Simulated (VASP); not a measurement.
# Ni (P6_3/mmc) in VASP: relaxation of cell and atoms with LDA

Aim: the relaxation of cell and atoms of Ni with LDA.

Program: VASP 6.6.1. These are calculated values, not measurements. Logs are shortened: lines on timing, memory, paths and dates and some standing lists are left out, and cuts for length are marked.

### Step 1. The cell of the first run

The structure is hexagonal, space group P6_3/mmc (No. 194). The conventional cell has a = 2.063 Å, b = 2.063 Å, c = 3.343 Å, α = 90.00°, β = 90.00°, γ = 120.00°. Within 2.7 Å of Ni (site symmetry -6m2) lie 12 Ni at 2.05 to 2.06 Å.

This isn't the form of Ni at room conditions, which is fcc.

### Step 2. Relaxation of cell and atoms, LDA, collinear spin, ferromagnetic start, target pressure 390 GPa, at which the enthalpy is minimised

Contents of INCAR:

```
SYSTEM = Ni
PREC     = Accurate       ! precision mode
ENCUT    = 600            ! plane-wave cutoff, eV
EDIFF    = 1E-7           ! SCF threshold, eV
ISMEAR   = -1             ! smearing method
SIGMA    = 0.05           ! smearing width, eV
LREAL    = .FALSE.        ! projectors in reciprocal space
LASPH    = .TRUE.         ! aspherical terms in the spheres
NELM     = 150            ! most SCF steps
ALGO     = Normal         ! electronic algorithm
ISIF     = 3              ! what is computed and relaxed
LWAVE    = .FALSE.        ! write WAVECAR
LCHARG   = .FALSE.        ! write CHGCAR
ISPIN    = 2              ! spin polarisation
MAGMOM   = 1 1            ! initial moments
LORBIT   = 11             ! projections on sites
LMAXMIX  = 4              ! l up to which the mixer works
IBRION   = 2              ! ionic algorithm
NSW      = 60             ! ionic steps
EDIFFG   = -0.005         ! ionic threshold
PSTRESS  = 3900.0
```

Contents of KPOINTS:

```
regular mesh
0
G
  21 21 12
  0 0 0
```

Contents of POSCAR:

```
Ni
1.0
    2.0634584588      0.0000000000      0.0000000000
   -1.0317292294      1.7870074449      0.0000000000
    0.0000000000      0.0000000000      3.3428027032
Ni
2
Direct
    0.3333333333      0.6666666667      0.2500000000
    0.6666666667      0.3333333333      0.7500000000
```

Potentials or basis: VASP PAW LDA potentials, release 64 (Ni).

On the command line:

```sh
> cat potpaw_LDA.64/Ni/POTCAR > POTCAR
> mpirun -np 1 vasp_std > vasp.out
```

OUTCAR:

```text
SYSTEM = Ni
   PREC = Accurate
   ENCUT = 600
   EDIFF = 1E-7
   ISMEAR = -1
   LREAL = .FALSE.
   LASPH = .TRUE.
   NELM = 150
   ISIF = 3
   ISPIN = 2
   LORBIT = 11
   IBRION = 2
   NSW = 60
   EDIFFG = -0.005
   PSTRESS = 3900.0

 ion  position               nearest neighbor table
   1  0.333  0.667  0.250-   2 2.05   2 2.05   2 2.05   2 2.05   2 2.05   2 2.05   2 2.91   2 2.91
                             2 2.91   2 2.91   2 2.91   2 2.91
   2  0.667  0.333  0.750-   1 2.05   1 2.05   1 2.05   1 2.05   1 2.05   1 2.05   1 2.91   1 2.91
                             1 2.91   1 2.91   1 2.91   1 2.91

  LATTYP: Found a hexagonal cell.
 ALAT       =     2.0634584588
 C/A-ratio  =     1.6200000000

  Lattice vectors:

 A1 = (   2.0634584588,   0.0000000000,   0.0000000000)
 A2 = (  -1.0317292294,   1.7870074449,   0.0000000000)
 A3 = (   0.0000000000,   0.0000000000,   3.3428027032)

Analysis of symmetry for initial positions (statically):
=====================================================================
 Subroutine PRICEL returns:
 Original cell was already a primitive cell.

 Routine SETGRP: Setting up the symmetry group for a
 hexagonal supercell.

 Subroutine GETGRP returns: Found 24 space group operations
 (whereof 12 operations were pure point group operations)
 out of a pool of 24 trial point group operations.

The static configuration has the point symmetry D_3d.
 The point group associated with its full space group is D_6h.

Analysis of symmetry for dynamics (positions and initial velocities):
=====================================================================
 Subroutine PRICEL returns:
 Original cell was already a primitive cell.

 Routine SETGRP: Setting up the symmetry group for a
 hexagonal supercell.

 Subroutine GETGRP returns: Found 24 space group operations
 (whereof 12 operations were pure point group operations)
 out of a pool of 24 trial point group operations.

The dynamic configuration has the point symmetry D_3d.
 The point group associated with its full space group is D_6h.

Analysis of structural, dynamic, and magnetic symmetry:
=====================================================================
 Subroutine PRICEL returns:
 Original cell was already a primitive cell.

 Routine SETGRP: Setting up the symmetry group for a
 hexagonal supercell.

 Subroutine GETGRP returns: Found 24 space group operations
 (whereof 12 operations were pure point group operations)
 out of a pool of 24 trial point group operations.

The overall configuration has the point symmetry D_3d.
 The point group associated with its full space group is D_6h.

 Subroutine INISYM returns: Found 24 space group operations
 (whereof 12 operations are pure point group operations),
[... 125 lines left out ...]
   LEPSILON=     F    determine dielectric tensor
   LRPA    =     F    only Hartree local field effects (RPA)
 conjugate gradient relaxation of ions
 spin polarized calculation
  energy-cutoff  :      600.00
  volume of cell :       12.33
 maximum number of plane-waves:       428
   NGX =  9   NGY =  9   NGZ = 13

--------------------------------------- Ionic step        1  -------------------------------------------

 number of electron      20.0000006 magnetization       0.8540084

 Free energy of the ion-electron system (eV)
  ---------------------------------------------------
  ext. energy  EPLUGINS =         0.00000000
  ---------------------------------------------------
  free energy    TOTEN  =        -7.07236162 eV

  energy without entropy =       -7.05058673  energy(sigma->0) =       -7.06147417

------------------------ aborting loop because EDIFF is reached ----------------------------------------

  FORCE on cell =-STRESS in cart. coord.  units (eV):
  Direction    XX          YY          ZZ          XY          YZ          ZX
  --------------------------------------------------------------------------------------
  -------------------------------------------------------------------------------------
  Total       30.0335914     30.0335914     31.4159785     -0.0000000      0.0000000      0.0000000
  in kB     3903.7771179   3903.7771176   4083.4602943     -0.0000000      0.0000000      0.0000000
  external PRESSURE =      63.6715099 kB  Pullay stress =    3900.0000000 kB
[... 253 lines left out ...]
--------------------------------------- Ionic step        8  -------------------------------------------

 number of electron      20.0000016 magnetization       0.8215908

 Free energy of the ion-electron system (eV)
  ---------------------------------------------------
  ext. energy  EPLUGINS =         0.00000000
  ---------------------------------------------------
  free energy    TOTEN  =        -7.18579176 eV

  energy without entropy =       -7.16313413  energy(sigma->0) =       -7.17446294

 E-fermi :  20.1716     XC(G=0): -17.2920

 val. band max:       20.1707853664   @ k =   0.2857   0.1905   0.4167
 cond. band min:      20.1723444748   @ k =   0.1905  -0.0000   0.1667
 fundamental gap:      0.0015591083
 Fermi energy:        20.1715782069

 spin component 1

 k-point     1 :       0.0000    0.0000    0.0000
  band No.  band energies     occupation
      1       6.6217      1.00000
      2      10.9149      1.00000
      3      15.5132      1.00000
      4      15.6921      1.00000
      5      15.6921      1.00000
      6      16.3705      1.00000
      7      16.3705      1.00000
      8      17.3480      1.00000
      9      17.3480      1.00000
     10      18.8637      1.00000
     11      19.5647      0.99999
     12      19.5647      0.99999
     13      31.4444      0.00000
     14      47.0828      0.00000
[... 403 lines left out ...]
      4      13.9127      1.00000
      5      15.6714      1.00000
      6      15.9211      1.00000
      7      16.9165      1.00000
      8      17.0977      1.00000
      9      17.8009      1.00000
     10      18.4669      1.00000
     11      19.8281      0.99896
     12      27.0614      0.00000
     13      31.5543      0.00000
     14      39.8717      0.00000
     15      43.2954      0.00000

 [... further k-points ...]

 spin component 2

 k-point     1 :       0.0000    0.0000    0.0000
  band No.  band energies     occupation
      1       6.6917      1.00000
      2      11.1730      1.00000
      3      15.9206      1.00000
      4      16.0917      1.00000
      5      16.0917      1.00000
      6      16.7863      1.00000
      7      16.7863      1.00000
      8      17.7581      1.00000
      9      17.7581      1.00000
     10      18.9381      1.00000
     11      20.0067      0.96438
     12      20.0067      0.96438
     13      31.7510      0.00000
     14      47.1174      0.00000
[... 448 lines left out ...]
  energy  without entropy=       -7.1631341259  energy(sigma->0) =       -7.17446294

  enthalpy is  TOTEN    =        22.9246860335 eV   P V=       30.1104777893

 reached required accuracy - stopping structural energy minimisation

 total charge

# of ion       s       p       d       tot
------------------------------------------
    1        0.844   1.265   8.979  11.088
    2        0.844   1.265   8.979  11.088
--------------------------------------------------
tot          1.689   2.529  17.957  22.175

 magnetization (x)

# of ion       s       p       d       tot
------------------------------------------
    1       -0.003  -0.015   0.407   0.390
    2       -0.003  -0.015   0.407   0.390
--------------------------------------------------
tot         -0.006  -0.029   0.815   0.780
```

OSZICAR:

```text
N       E                     dE             d eps       ncg     rms          rms(c)
DAV:   1     0.878429001805E+02    0.87843E+02   -0.10679E+04 21919   0.247E+03
DAV:   2    -0.607461630470E+01   -0.93918E+02   -0.89290E+02 20237   0.305E+02
[... 77 lines left out ...]
DAV:   2    -0.718595185447E+01    0.93653E-03   -0.22924E-03 25116   0.119E+00    0.905E-02
DAV:   3    -0.718583111109E+01    0.12074E-03   -0.12168E-04 24367   0.219E-01    0.634E-02
DAV:   4    -0.718579279644E+01    0.38315E-04   -0.22598E-05 29771   0.612E-02    0.254E-02
DAV:   5    -0.718579160202E+01    0.11944E-05   -0.23867E-06 26378   0.188E-02    0.700E-03
DAV:   6    -0.718579172658E+01   -0.12456E-06   -0.33012E-07 20041   0.134E-02    0.165E-03
DAV:   7    -0.718579175580E+01   -0.29219E-07   -0.99893E-08 11934   0.515E-03
   8 F= 0.22924686E+02 E0= 0.22936015E+02  d E =-.191774E-04  mag=     0.8217
```

CONTCAR:

```text
Ni
   1.00000000000000
     2.0560483749134706   -0.0000000000000000   -0.0000000000000000
    -1.0280241874567353    1.7805901239193247   -0.0000000000000000
    -0.0000000000000000    0.0000000000000000    3.3788299372085238
  Ni
     2
Direct
     0.3333333332999970    0.6666666667000030    0.2500000000000000
     0.6666666667000030    0.3333333332999970    0.7500000000000000

  0.00000000E+00  0.00000000E+00  0.00000000E+00
  0.00000000E+00  0.00000000E+00  0.00000000E+00
```

It took 4 min on 1 thread of Intel Xeon 6975P-C (Granite Rapids), shared host; peak memory 0.23 GiB.

Results:

```yaml
Free_energy: -7.1858 eV
Relaxed_volume: 6.18 Å³/atom
Relaxed_cell: a = 2.056 Å, b = 2.056 Å, c = 3.379 Å, α = 90.00°, β = 90.00°, γ = 120.00°
Space_group_after_relaxing_to_0.1_Å: P6_3/mmc (No. 194)
Energy_change_on_relaxing_the_run_minimises_the_enthalpy: -56.7 meV/atom
Ionic_steps: 8
Pressure_after_relaxing: 390.1 GPa
Net_moment: 0.82 μB per cell
Site_moments: Ni +0.39 μB
```

Step by step:
```csv
step,energy change (eV),largest force (eV/Å),pressure (GPa),volume (Å³)
1,0.0000,0.0000,396.37,12.33
2,-0.9972,0.0000,339.25,12.76
3,-0.2260,0.0000,383.62,12.42
4,0.1963,0.0000,406.47,12.25
5,-0.1291,0.0000,389.31,12.38
6,-0.1271,0.0000,389.24,12.38
7,-0.0522,0.0000,393.46,12.34
8,-0.1134,0.0000,390.08,12.37
```

Final structure:
```
Ni
1.0
     2.05605    0.00000    0.00000
    -1.02802    1.78059    0.00000
     0.00000    0.00000    3.37883
Ni
2
Direct
  0.33333 0.66667 0.25000
  0.66667 0.33333 0.75000
```

Levels at points of the mesh, in eV from the Fermi level:
Spin up:
| k point | band 8 | band 9 | band 10 | band 11 | band 12 | band 13 |
| --- | --- | --- | --- | --- | --- | --- |
| (0.00, 0.00, 0.00) | -2.82 | -2.82 | -1.31 | -0.61 | -0.61 | 11.27 |
| (0.00, 0.00, 0.50) | -4.56 | -1.24 | -1.24 | -1.24 | -1.24 | 21.15 |
Spin down:
```tsv
k point	band 6	band 7	band 8	band 9	band 10	band 11	band 12	band 13	band 14	band 15
(0.00, 0.00, 0.00)	-3.39	-3.39	-2.41	-2.41	-1.23	-0.16	-0.16	11.58	26.95	31.10
(0.00, 0.00, 0.50)	-4.16	-4.16	-4.16	-0.80	-0.80	-0.80	-0.80	21.32	21.32	28.34
```

Caveat: the cell is relaxed towards a set pressure, so the run minimises the enthalpy, not the energy.
